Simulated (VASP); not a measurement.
# SiC in VASP: single point with PBE+D3(BJ)

Aim: the single point of SiC with PBE+D3(BJ).

Everything below comes from runs of VASP 6.6.1. Logs are shortened: lines on timing, memory, paths and dates and some standing lists are left out, and cuts for length are marked.

### 1 The cell of the first run

The cell holds a slab with vacuum, 4 atoms: a = 3.091 Å, b = 3.091 Å, c = 17.500 Å, α = 90.00°, β = 90.00°, γ = 120.00°.

### 2 Single point, PBE+D3(BJ) (layers slid over each other)

INCAR reads:

```
SYSTEM = SiC
ALGO = Normal
DIPOL = 0.5 0.5 0.356
EDIFF = 1E-6
ENCUT = 520
GGA = PE
GGA_COMPAT = .FALSE.
IDIPOL = 3
ISIF = 2
ISMEAR = 0
IVDW = 12
LASPH = .TRUE.
LCHARG = .TRUE.
LDIPOL = .TRUE.
LELF = .TRUE.
LREAL = .FALSE.
LVACPOTAV = .TRUE.
LVHAR = .TRUE.
LWAVE = .FALSE.
NBANDS = 16
NELM = 120
NELMDL = -8
PREC = Accurate
SIGMA = 0.05
```

KPOINTS reads:

```
k-points
0
G
  9 9 1
  0 0 0
```

POSCAR reads:

```
SiC
1.0
    3.0912139046      0.0000000000      0.0000000000
   -1.5456069523      2.6770697699      0.0000000000
    0.0000000000      0.0000000000     17.5000000000
C Si
2 2
Direct
    0.3333333333      0.6666666667      0.2571428571
    0.5000000000      1.3333333333      0.4548571429
    0.6666666667      0.3333333333      0.2571428571
    0.1666666667      1.6666666667      0.4548571429
```

Potentials or basis: VASP PAW PBE potentials, release 64 (C, Si).

Run with:

```
> cat potpaw_PBE.64/C/POTCAR potpaw_PBE.64/Si/POTCAR > POTCAR
> mpirun -np 1 vasp_std > vasp.out
```

OUTCAR:

```text
SYSTEM = SiC
   EDIFF = 1E-6
   ENCUT = 520
   GGA = PE
   ISIF = 2
   ISMEAR = 0
   IVDW = 12
   LASPH = .TRUE.
   LREAL = .FALSE.
   NELM = 120
   NELMDL = -8
   PREC = Accurate
 IVDW          = 12

 ion  position               nearest neighbor table
   1  0.333  0.667  0.257-   3 1.78   3 1.78   3 1.78
   2  0.500  0.333  0.455-   4 1.78   4 1.78   4 1.78
   3  0.667  0.333  0.257-   1 1.78   1 1.78   1 1.78
   4  0.167  0.667  0.455-   2 1.78   2 1.78   2 1.78

  LATTYP: Found a hexagonal cell.
 ALAT       =     3.0912139046
 C/A-ratio  =     5.6612064193

  Lattice vectors:

 A1 = (   3.0912139046,   0.0000000000,   0.0000000000)
 A2 = (  -1.5456069523,   2.6770697699,   0.0000000000)
 A3 = (   0.0000000000,   0.0000000000,  17.5000000000)

Analysis of symmetry for initial positions (statically):
=====================================================================
 Subroutine PRICEL returns:
 Original cell was already a primitive cell.

 Routine SETGRP: Setting up the symmetry group for a
 hexagonal supercell.

 Subroutine GETGRP returns: Found  2 space group operations
 (whereof  1 operations were pure point group operations)
 out of a pool of 24 trial point group operations.

The static configuration has the point symmetry C_1 .
 The point group associated with its full space group is S_2 .

Analysis of symmetry for dynamics (positions and initial velocities):
=====================================================================
 Subroutine PRICEL returns:
 Original cell was already a primitive cell.

 Routine SETGRP: Setting up the symmetry group for a
 hexagonal supercell.

 Subroutine GETGRP returns: Found  2 space group operations
 (whereof  1 operations were pure point group operations)
 out of a pool of 24 trial point group operations.

The dynamic configuration has the point symmetry C_1 .
 The point group associated with its full space group is S_2 .

 Subroutine INISYM returns: Found  2 space group operations
 (whereof  1 operations are pure point group operations),
 and found     1 'primitive' translations

----------------------------------------------------------------------------------------

                                     Primitive cell

  volume of cell :     144.8194

  direct lattice vectors                    reciprocal lattice vectors
     3.091213905  0.000000000  0.000000000     0.323497510  0.186771374  0.000000000
    -1.545606952  2.677069770  0.000000000     0.000000000  0.373542749  0.000000000
     0.000000000  0.000000000 17.500000000     0.000000000  0.000000000  0.057142857

  length of vectors
     3.091213905  3.091213905 17.500000000     0.373542749  0.373542749  0.057142857

  position of ions in fractional coordinates (direct lattice)
     0.333333333  0.666666667  0.257142857
     0.500000000  0.333333333  0.454857143
     0.666666667  0.333333333  0.257142857
     0.166666667  0.666666667  0.454857143

  ion indices of the primitive-cell ions
   primitive index   ion index
                 1           1
                 2           2
                 3           3
                 4           4

----------------------------------------------------------------------------------------

 KPOINTS: k-points

Automatic generation of k-mesh.
 Grid dimensions read from file:
 generate k-points for:    9    9    1

 Generating k-lattice:

  Cartesian coordinates                     Fractional coordinates (reciprocal lattice)
     0.035944168  0.020752375  0.000000000     0.111111111  0.000000000  0.000000000
     0.000000000  0.041504750  0.000000000     0.000000000  0.111111111  0.000000000
     0.000000000  0.000000000  0.057142857     0.000000000  0.000000000  1.000000000

  Length of vectors
     0.041504750  0.041504750  0.057142857

  Shift w.r.t. Gamma in fractional coordinates (k-lattice)
     0.000000000  0.000000000  0.000000000

 Subroutine IBZKPT returns following result:
 ===========================================

 Found     41 irreducible k-points:

 Following reciprocal coordinates:
            Coordinates               Weight
  0.000000  0.000000  0.000000      1.000000
  0.111111  0.000000  0.000000      2.000000
  0.000000  0.111111  0.000000      2.000000
 -0.111111  0.111111  0.000000      2.000000
  0.222222 -0.000000  0.000000      2.000000
  0.000000  0.222222  0.000000      2.000000
[... 16 lines left out ...]
  0.333333  0.111111  0.000000      2.000000
 -0.111111  0.444444  0.000000      2.000000
 [... further k-points ...]
   k-points           NKPTS =     41   k-points in BZ     NKDIM =     41   number of bands    NBANDS=     16
   number of dos      NEDOS =    301   number of ions     NIONS =      4
   total plane-waves  NPLWV =  80640
   dimension x,y,z NGX =    24 NGY =   24 NGZ =  140
   dimension x,y,z NGXF=    48 NGYF=   48 NGZF=  280
   ions per type =               2   2
   NGX,Y,Z   is equivalent  to a cutoff of  12.91, 12.91, 13.30 a.u.
   NGXF,Y,Z  is equivalent  to a cutoff of  25.81, 25.81, 26.60 a.u.
 SYSTEM =  SiC
   PREC   = accura    normal or accurate (medium, high low for compatibility)
   ISTART =      0    job   : 0-new  1-cont  2-samecut
   ICHARG =      2    charge: 1-file 2-atom 10-const
   ISPIN  =      1    spin polarized calculation?
   LNONCOLLINEAR =      F non collinear calculations
   LSORBIT =      F    spin-orbit coupling
   LASPH  =      T    aspherical Exc in radial PAW
   ENCUT  =  520.0 eV  38.22 Ry    6.18 a.u.   5.75  5.75 32.54*2*pi/ulx,y,z
   NELM   =    120;   NELMIN=  2; NELMDL= -8     # of ELM steps
   EDIFF  = 0.1E-05   stopping-criterion for ELM
   LREAL  =      F    real-space projection
   EDIFFG = 0.1E-04   stopping-criterion for IOM
   NSW    =      0    number of steps for IOM
   IBRION =     -1    ionic relax: 0-MD 1-quasi-New 2-CG
   NFREE  =      0    steps in history (QN), initial steepest desc. (CG)
   ISIF   =      2    stress and relaxation
   ISYM   =      2    0-nonsym 1-usesym 2-fastsym
   POTIM  = 0.5000    time-step for ionic-motion
   TEBEG  =    0.0;   TEEND  =   0.0 temperature during run
   PSTRESS=    0.0 pullay stress
   NELECT =      16.0000    total number of electrons
   NUPDOWN=      -1.0000    fix difference up-down
   EMIN   =  10.00;   EMAX   =-10.00  energy-range for DOS
   EFERMI =   0.00;   METHOD = LEGACY
   ISMEAR =     0;   SIGMA  =   0.05  broadening in eV -4-tet -1-fermi 0-gaus
   EFERMI_NEDOS =   21; number of points for ismear=-14 and -15
   IALGO  =     38    algorithm
   IMIX   =      4    mixing-type and parameters
     AMIX     =   0.40;   BMIX     =  1.00
     AMIX_MAG =   1.60;   BMIX_MAG =  1.00
  volume/ion in A,a.u.               =      36.20       244.32
  Fermi-wavevector in a.u.,A,eV,Ry     =   0.785548  1.484470  8.395954  0.617085
  Thomas-Fermi vector in A             =   1.889906
   LORBIT       =      0    0 simple, 1 ext, 2 COOP (PROOUT), +10 PAW based schemes
   GGA     = PE    functional components
   LHFCALC =     F    Hartree Fock is set to
   AEXX    =    0.0000 exact exchange contribution
   IVDW    =    12    specifies the selected vdW correction
   LEPSILON=     F    determine dielectric tensor
   LRPA    =     F    only Hartree local field effects (RPA)
 non-spin polarized calculation
 Gauss-broadening in eV      SIGMA  =   0.05
  energy-cutoff  :      520.00
  volume of cell :      144.82
 maximum number of plane-waves:      3928
   NGX = 11   NGY = 11   NGZ = 65

 dipolmoment           0.000000      0.000000      0.000150 electrons x Angstroem

 number of electron      16.0000000 magnetization

 dipolmoment           0.000000      0.000000     -0.000001 electrons x Angstroem

 Free energy of the ion-electron system (eV)
  ---------------------------------------------------
  ext. energy  EPLUGINS =         0.00000000
  ---------------------------------------------------
  free energy    TOTEN  =       -28.11513771 eV

  energy without entropy =      -28.11513771  energy(sigma->0) =      -28.11513771

 E-fermi :  -1.0087     XC(G=0):  -4.3910

 val. band max:       -1.2633565954   @ k =   0.3333   0.2222   0.0000
 cond. band min:       0.5317414378   @ k =   0.4444   0.1111   0.0000
 fundamental gap:      1.7950980332
 Fermi energy:        -1.0086758495

 k-point     1 :       0.0000    0.0000    0.0000
  band No.  band energies     occupation
      1     -15.1305      2.00000
      2     -14.8558      2.00000
      3      -5.8325      2.00000
      4      -4.2582      2.00000
      5      -2.6306      2.00000
      6      -2.6145      2.00000
[... 8 lines left out ...]
     15       6.2194      0.00000
     16       6.2393      0.00000

 k-point     2 :       0.1111    0.0000    0.0000
  band No.  band energies     occupation
      1     -14.9255      2.00000
      2     -14.6539      2.00000
      3      -5.6149      2.00000
      4      -4.0633      2.00000
      5      -3.4852      2.00000
      6      -3.4098      2.00000
[... 8 lines left out ...]
     15       5.8652      0.00000
     16       6.5785      0.00000

 k-point     3 :       0.0000    0.1111    0.0000
  band No.  band energies     occupation
      1     -14.9256      2.00000
      2     -14.6540      2.00000
      3      -5.6155      2.00000
      4      -4.0658      2.00000
      5      -3.4712      2.00000
      6      -3.4140      2.00000
[... 8 lines left out ...]
     15       5.9185      0.00000
     16       6.4822      0.00000

 k-point     4 :      -0.1111    0.1111    0.0000
  band No.  band energies     occupation
      1     -14.9255      2.00000
      2     -14.6541      2.00000
      3      -5.6156      2.00000
      4      -4.0682      2.00000
      5      -3.4742      2.00000
      6      -3.4091      2.00000
[... 8 lines left out ...]
     15       5.9620      0.00000
     16       6.4501      0.00000

 k-point     5 :       0.2222   -0.0000    0.0000
  band No.  band energies     occupation
      1     -14.3233      2.00000
      2     -14.0616      2.00000
      3      -5.3720      2.00000
      4      -5.2238      2.00000
      5      -4.9459      2.00000
      6      -3.4512      2.00000
[... 8 lines left out ...]
     15       5.7219      0.00000
     16       6.7647      0.00000

 k-point     6 :       0.0000    0.2222    0.0000
  band No.  band energies     occupation
      1     -14.3235      2.00000
      2     -14.0621      2.00000
      3      -5.3453      2.00000
      4      -5.2539      2.00000
      5      -4.9376      2.00000
      6      -3.4515      2.00000
[... 8 lines left out ...]
     15       5.4799      0.00000
     16       6.6012      0.00000
[... 267 lines left out ...]
 k-point    21 :       0.1111    0.2222    0.0000
  band No.  band energies     occupation
      1     -13.7443      2.00000
      2     -13.4941      2.00000
      3      -6.3993      2.00000
      4      -6.2984      2.00000
      5      -4.3389      2.00000
      6      -4.1932      2.00000
[... 8 lines left out ...]
     15       5.8097      0.00000
     16       6.8608      0.00000

 k-point    22 :       0.3333   -0.1111    0.0000
  band No.  band energies     occupation
      1     -13.7436      2.00000
      2     -13.4942      2.00000
      3      -6.4335      2.00000
      4      -6.2674      2.00000
      5      -4.3441      2.00000
      6      -4.2069      2.00000
[... 8 lines left out ...]
     15       5.7991      0.00000
     16       6.9377      0.00000

 k-point    23 :       0.3333    0.1111    0.0000
  band No.  band energies     occupation
      1     -12.7081      2.00000
      2     -12.4862      2.00000
      3      -8.2090      2.00000
      4      -8.0030      2.00000
      5      -4.7426      2.00000
      6      -4.6324      2.00000
[... 8 lines left out ...]
     15       7.0946      0.00000
     16       7.7537      0.00000

 k-point    24 :      -0.1111    0.4444    0.0000
  band No.  band energies     occupation
      1     -12.7049      2.00000
      2     -12.4939      2.00000
      3      -8.1789      2.00000
      4      -8.0211      2.00000
      5      -4.7514      2.00000
      6      -4.6321      2.00000
[... 8 lines left out ...]
     15       7.1285      0.00000
     16       7.7343      0.00000

 [... further k-points ...]

------------------------ aborting loop because EDIFF is reached ----------------------------------------

 Edisp (eV)   -0.70152

 E8    (eV) :    -0.2704

  FORCE on cell =-STRESS in cart. coord.  units (eV):
  Direction    XX          YY          ZZ          XY          YZ          ZX
  --------------------------------------------------------------------------------------
  -------------------------------------------------------------------------------------
  Total      -0.17728    -0.17071    -0.29334    -0.17385    -0.07644     0.29447
  in kB      -1.96134    -1.88865    -3.24533    -1.92330    -0.84563     3.25777
  external pressure =       -2.37 kB  Pullay stress =        0.00 kB

 VOLUME and BASIS-vectors are now :
 -----------------------------------------------------------------------------
  energy-cutoff  :      520.00
  volume of cell :      144.82
      direct lattice vectors                 reciprocal lattice vectors
     3.091213905  0.000000000  0.000000000     0.323497510  0.186771374  0.000000000
    -1.545606952  2.677069770  0.000000000     0.000000000  0.373542749  0.000000000
     0.000000000  0.000000000 17.500000000     0.000000000  0.000000000  0.057142857

 POSITION                                       TOTAL-FORCE (eV/Angst)
 -----------------------------------------------------------------------------------
     -0.00000      1.78471      4.50000        -0.071954      0.037662     -0.067680
      1.03040      0.89236      7.96000         0.071954     -0.037662      0.067680
      1.54561      0.89236      4.50000        -0.013113     -0.015593      0.146321
     -0.51520      1.78471      7.96000         0.013113      0.015593     -0.146321
 -----------------------------------------------------------------------------------
    total drift:                               -0.000000     -0.000000     -0.000024

  FREE ENERGIE OF THE ION-ELECTRON SYSTEM (eV)
  ---------------------------------------------------
  free  energy   TOTEN  =       -28.8166546494 eV

  energy  without entropy=      -28.8166546494  energy(sigma->0) =      -28.81665465

 vacuum level on the upper side and lower side of the slab         3.792         3.792
```

It took 2.3 min on 1 thread of Intel Xeon 8481C, shared host; peak memory 0.32 GiB.

Results:

```
Free energy                : -28.8167 eV
Largest force              : 0.148 eV/Å
Band gap on the k mesh     : 1.80 eV (least direct gap 1.88 eV)
Dispersion energy per atom : -0.175 eV
```

Forces in eV/Å, atoms in the order of the input:
```
C   -0.072  0.038 -0.068
C    0.072 -0.038  0.068
Si  -0.013 -0.016  0.146
Si   0.013  0.016 -0.146
```

Levels at points of the mesh, in eV from the valence-band top:
```csv
k point,band 5,band 6,band 7,band 8,band 9,band 10,band 11,band 12
"(0.00, 0.00, 0.00)",-1.37,-1.35,-1.33,-1.31,2.95,4.15,4.98,5.80
```

Caveat: the cell differs from its parent crystal (layers slid over each other).
